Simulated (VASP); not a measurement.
# BaS (P6_3/mmc) in VASP: settings compared, part 2 of 2

VASP 6.6.1.

## Step 3: Vibrations by perturbation theory, PBEsol

This run uses another cell than the first one, of 38.40 Å³/atom.

INCAR reads:

```
SYSTEM = BaS
PREC = Accurate ; ENCUT = 520
EDIFF = 1E-8 ; ISMEAR = 0
SIGMA = 0.01 ; LREAL = .False.
LASPH = .True. ; NELM = 80
ALGO = Normal ; ISIF = 2
LWAVE = .False. ; LCHARG = .False.
GGA = PS ; IBRION = 8
NSW = 1 ; LEPSILON = .True.
```

KPOINTS reads:

```
Automatic mesh
0
Gamma
  6 6 4
  0 0 0
```

POSCAR reads:

```
BaS
1.0
    5.3100744338      0.0000000000      0.0000000000
   -2.6550372169      4.5986593557      0.0000000000
    0.0000000000      0.0000000000      6.2903005204
Ba S
2 2
Direct
    0.3333333333      0.6666666667      0.2500000000
    0.6666666667      0.3333333333      0.7500000000
    0.6666666667      0.3333333333      0.2500000000
    0.3333333333      0.6666666667      0.7500000000
```

Potentials or basis: VASP PAW PBE potentials, release 64 (Ba_sv, S).

Run with:

```console
$ cat potpaw_PBE.64/Ba_sv/POTCAR potpaw_PBE.64/S/POTCAR > POTCAR
$ mpirun -np 1 vasp_std > vasp.out
```

OUTCAR:

```text
SYSTEM = BaS
   PREC = Accurate
   ENCUT = 520
   EDIFF = 1E-8
   ISMEAR = 0
   LREAL = .False.
   LASPH = .True.
   NELM = 80
   ISIF = 2
   GGA = PS
   IBRION = 8
   NSW = 1
   LEPSILON = .True.

 ion  position               nearest neighbor table
   1  0.333  0.667  0.250-   3 3.07   3 3.07   3 3.07   4 3.15   4 3.15   2 4.39   2 4.39   2 4.39
                             2 4.39   2 4.39   2 4.39
   2  0.667  0.333  0.750-   4 3.07   4 3.07   4 3.07   3 3.15   3 3.15   1 4.39   1 4.39   1 4.39
                             1 4.39   1 4.39   1 4.39
   3  0.667  0.333  0.250-   1 3.07   1 3.07   1 3.07   2 3.15   2 3.15
   4  0.333  0.667  0.750-   2 3.07   2 3.07   2 3.07   1 3.15   1 3.15

  LATTYP: Found a hexagonal cell.
 ALAT       =     5.3100744338
 C/A-ratio  =     1.1845974287

  Lattice vectors:

 A1 = (   5.3100744338,   0.0000000000,   0.0000000000)
 A2 = (  -2.6550372169,   4.5986593557,   0.0000000000)
 A3 = (   0.0000000000,   0.0000000000,   6.2903005204)

Analysis of symmetry for initial positions (statically):
=====================================================================
 Subroutine PRICEL returns:
 Original cell was already a primitive cell.

 Routine SETGRP: Setting up the symmetry group for a
 hexagonal supercell.

 Subroutine GETGRP returns: Found 24 space group operations
 (whereof 12 operations were pure point group operations)
 out of a pool of 24 trial point group operations.

The static configuration has the point symmetry D_3d.
 The point group associated with its full space group is D_6h.

Analysis of symmetry for dynamics (positions and initial velocities):
=====================================================================
 Subroutine PRICEL returns:
 Original cell was already a primitive cell.

 Routine SETGRP: Setting up the symmetry group for a
 hexagonal supercell.

 Subroutine GETGRP returns: Found 24 space group operations
 (whereof 12 operations were pure point group operations)
 out of a pool of 24 trial point group operations.

The dynamic configuration has the point symmetry D_3d.
 The point group associated with its full space group is D_6h.

 Subroutine INISYM returns: Found 24 space group operations
 (whereof 12 operations are pure point group operations),
 and found     1 'primitive' translations

[... 716 lines left out ...]
    -0.00298  0.00000  0.00000
    -0.00000 -0.00298  0.00000
    -0.00000  0.00000  0.02436

 MACROSCOPIC STATIC DIELECTRIC TENSOR (including local field effects in DFT)
 ------------------------------------------------------
           3.837915     0.000000     0.000000
           0.000000     3.837915     0.000000
           0.000000     0.000000     4.454531
 ------------------------------------------------------

 PIEZOELECTRIC TENSOR (including local field effects)  for field in x, y, z        (e  Angst)
          XX          YY          ZZ          XY          YZ          ZX
  --------------------------------------------------------------------------------
  x     0.00000     0.00000     0.00000     0.00000     0.00000     0.00000
  y     0.00000     0.00000     0.00000     0.00000     0.00000     0.00000
  z     0.00000     0.00000     0.00000     0.00000     0.00000     0.00000

 PIEZOELECTRIC TENSOR (including local field effects)  for field in x, y, z        (C/m^2)
          XX          YY          ZZ          XY          YZ          ZX
  --------------------------------------------------------------------------------
  x     0.00000     0.00000     0.00000     0.00000     0.00000     0.00000
  y     0.00000     0.00000     0.00000     0.00000     0.00000     0.00000
  z     0.00000     0.00000     0.00000     0.00000     0.00000     0.00000

 BORN EFFECTIVE CHARGES (including local field effects) (in |e|, cummulative output)
 ---------------------------------------------------------------------------------
 ion    1
    1     2.12812     0.00000     0.00000
    2     0.00000     2.12812     0.00000
    3    -0.00000     0.00000     2.66456
 ion    2
    1     2.12812     0.00000     0.00000
    2     0.00000     2.12812     0.00000
    3    -0.00000    -0.00000     2.66456
 ion    3
    1    -2.12812     0.00000     0.00000
    2     0.00000    -2.12812     0.00000
    3     0.00000     0.00000    -2.66456
 ion    4
    1    -2.12812     0.00000     0.00000
    2     0.00000    -2.12812     0.00000
    3     0.00000     0.00000    -2.66456

 INTERNAL STRAIN TENSOR FOR ION    4 for displacements in x,y,z  (eV/Angst):
          X           Y           Z          XY          YZ          ZX
  --------------------------------------------------------------------------------
  x     0.00000     0.00000     0.00000    -4.43445     0.00000     0.00000
  y    -4.43445     4.43445     0.00000     0.00000     0.00000     0.00000
  z     0.00000     0.00000    -0.00000     0.00000     0.00000     0.00000

 SECOND DERIVATIVES (NOT SYMMETRIZED)
 ------------------------------------
               1X          1Y          1Z          2X          2Y          2Z          3X          3Y          3Z          4X          4Y          4Z
  1X    -4.106849    0.000000    0.000000    0.604584    0.000000    0.000000    3.223286    0.000000    0.000000    0.278979    0.000000    0.000000
  1Y     0.000000   -4.106849    0.000000    0.000000    0.604584    0.000000    0.000000    3.223286    0.000000    0.000000    0.278979    0.000000
  1Z     0.000000    0.000000   -4.175935    0.000000   -0.000000    1.749312    0.000000    0.000000    0.454099    0.000000    0.000000    1.972524
  2X     0.604584    0.000000    0.000000   -4.106849    0.000000    0.000000    0.278979    0.000000    0.000000    3.223286    0.000000    0.000000
  2Y     0.000000    0.604584    0.000000    0.000000   -4.106849    0.000000    0.000000    0.278979    0.000000    0.000000    3.223286    0.000000
  2Z     0.000000   -0.000000    1.749312    0.000000    0.000000   -4.175935    0.000000    0.000000    1.972524    0.000000    0.000000    0.454099
  3X     3.213447    0.000000    0.000000    0.281989    0.000000    0.000000   -3.558850    0.000000    0.000000    0.063413    0.000000    0.000000
  3Y     0.000000    3.213447    0.000000    0.000000    0.281989    0.000000    0.000000   -3.558850    0.000000   -0.000000    0.063413    0.000000
  3Z     0.000000    0.000000    0.468681    0.000000   -0.000000    1.964153   -0.000000    0.000000   -3.020791   -0.000000    0.000000    0.587956
  4X     0.281989    0.000000    0.000000    3.213447    0.000000    0.000000    0.063413    0.000000    0.000000   -3.558850    0.000000    0.000000
  4Y     0.000000    0.281989    0.000000    0.000000    3.213447    0.000000   -0.000000    0.063413    0.000000    0.000000   -3.558850    0.000000
  4Z     0.000000   -0.000000    1.964153    0.000000    0.000000    0.468681   -0.000000    0.000000    0.587956   -0.000000    0.000000   -3.020791

 Eigenvectors and eigenvalues of the dynamical matrix
 ----------------------------------------------------

   1 f  =    5.733623 THz    36.025415 2PiTHz  191.253072 cm-1    23.712348 meV
             X         Y         Z           dx          dy          dz
     -0.000000  3.065773  1.572575    -0.000001   -0.307895    0.000000
      2.655037  1.532886  4.717725    -0.000001   -0.307895   -0.000000
      2.655037  1.532886  1.572575     0.000001    0.636554    0.000000
     -0.000000  3.065773  4.717725     0.000001    0.636554   -0.000000
[... 71 lines left out ...]
  12 f/i=    0.002392 THz     0.015032 2PiTHz    0.079803 cm-1     0.009894 meV
             X         Y         Z           dx          dy          dz
     -0.000000  3.065773  1.572575    -0.000000   -0.000000   -0.636825
      2.655037  1.532886  4.717725    -0.000000   -0.000000   -0.636825
      2.655037  1.532886  1.572575    -0.000000   -0.000000   -0.307333
     -0.000000  3.065773  4.717725    -0.000000   -0.000000   -0.307333

--------------------------------------------------------------------------------------------------------

 MACROSCOPIC STATIC DIELECTRIC TENSOR IONIC CONTRIBUTION
 ------------------------------------------------------
           3.049725    -0.000000    -0.000000
          -0.000000     3.049725     0.000000
          -0.000000     0.000000     6.884723
 ------------------------------------------------------

 ELASTIC MODULI CONTR FROM IONIC RELAXATION (kBar)
 Direction    XX          YY          ZZ          XY          YZ          ZX
 --------------------------------------------------------------------------------
 XX        -144.0682    144.0682      0.0000      0.0000      0.0000     -0.0000
 YY         144.0682   -144.0682     -0.0000     -0.0000      0.0000      0.0000
 ZZ           0.0000     -0.0000     -0.0000     -0.0000      0.0000      0.0000
 XY           0.0000     -0.0000     -0.0000   -144.0682      0.0000      0.0000
 YZ           0.0000      0.0000      0.0000      0.0000      0.0000      0.0000
 ZX          -0.0000      0.0000      0.0000      0.0000      0.0000     -0.0000
 --------------------------------------------------------------------------------

 PIEZOELECTRIC TENSOR IONIC CONTR  for field in x, y, z        (C/m^2)
          XX          YY          ZZ          XY          YZ          ZX
  --------------------------------------------------------------------------------
  x     0.00000    -0.00000     0.00000     0.00000     0.00000    -0.00000
  y     0.00000    -0.00000     0.00000     0.00000     0.00000    -0.00000
  z     0.00000    -0.00000    -0.00000    -0.00000     0.00000     0.00000
```

OSZICAR:

```text
N       E                     dE             d eps       ncg     rms          rms(c)
DAV:   1     0.241098535920E+03    0.24110E+03   -0.13706E+04   840   0.135E+03
DAV:   2    -0.191705227554E+01   -0.24302E+03   -0.23393E+03  1148   0.254E+02
DAV:   3    -0.216350707227E+02   -0.19718E+02   -0.19593E+02  1156   0.822E+01
DAV:   4    -0.224324613554E+02   -0.79739E+00   -0.79631E+00  1276   0.146E+01
[... 250 lines left out ...]
RMM:  16    -0.118458420342E+00   -0.75102E-08   -0.16319E-07  1749   0.886E-05    0.159E-06
RMM:  17    -0.118458421418E+00   -0.10766E-08   -0.11964E-07  1420   0.879E-05    0.580E-07
RMM:  18    -0.118458421431E+00   -0.12869E-10   -0.16482E-07  1192   0.877E-05    0.153E-07
RMM:  19    -0.118458421662E+00   -0.23108E-09   -0.15566E-07  1153   0.878E-05    0.899E-08
 Linear response finished
```

stdout:

```text
POSCAR found type information on POSCAR BaS
 POSCAR found :  2 types and       4 ions
 scaLAPACK will be used
 -----------------------------------------------------------------------------
|                                                                             |
|                                                                             |
[... 47 lines left out ...]
 first order change of Fermi-energy  -0.90762E-01
 force on displaced ion       3 direction 1 :  -3.559   0.001   0.000
 Born effective charge ion    3 direction 1 :  -2.128  -0.000   0.000
 Linear response progress:
 first order change of Fermi-energy   0.72451E-01
 force on displaced ion       3 direction 3 :   0.000  -0.000  -3.021
 Born effective charge ion    3 direction 3 :   0.000   0.000  -2.690
 Born effective charges drift removed
 Linear response finished
```

Wall time 16 min (1 thread of AMD EPYC 9R45 (Zen 5), shared host); peak memory 0.62 GiB.

Results:

- Electronic dielectric tensor (diagonal): 3.84, 3.84, 4.45
- Born charges (mean of the diagonal): Ba +2.31; S -2.31 e
- Highest phonon frequency at Γ, LO-TO splitting left out: 191 cm⁻¹

Phonon frequencies in cm⁻¹ (negative: imaginary):
| q point | frequencies |
| --- | --- |
| (0.000, 0.000, 0.000) | 0 0 0 63 63 99 159 180 190 190 191 191 |

Electronic dielectric tensor:
```
3.84 0.00 0.00
0.00 3.84 0.00
0.00 0.00 4.45
```

Born effective charge tensors (e):
atom 1, Ba
```
2.13 0.00 0.00
0.00 2.13 0.00
0.00 0.00 2.66
```
atom 2, Ba
```
2.13 0.00 0.00
0.00 2.13 0.00
0.00 0.00 2.66
```
atom 3, S
```
-2.13  0.00  0.00
 0.00 -2.13  0.00
 0.00  0.00 -2.66
```
atom 4, S
```
-2.13  0.00  0.00
 0.00 -2.13  0.00
 0.00  0.00 -2.66
```

Caveat: the PAW data sets were made with another functional, which shifts forces and pressure a little; spin-orbit coupling is left out, which moves the levels of the heavy elements.
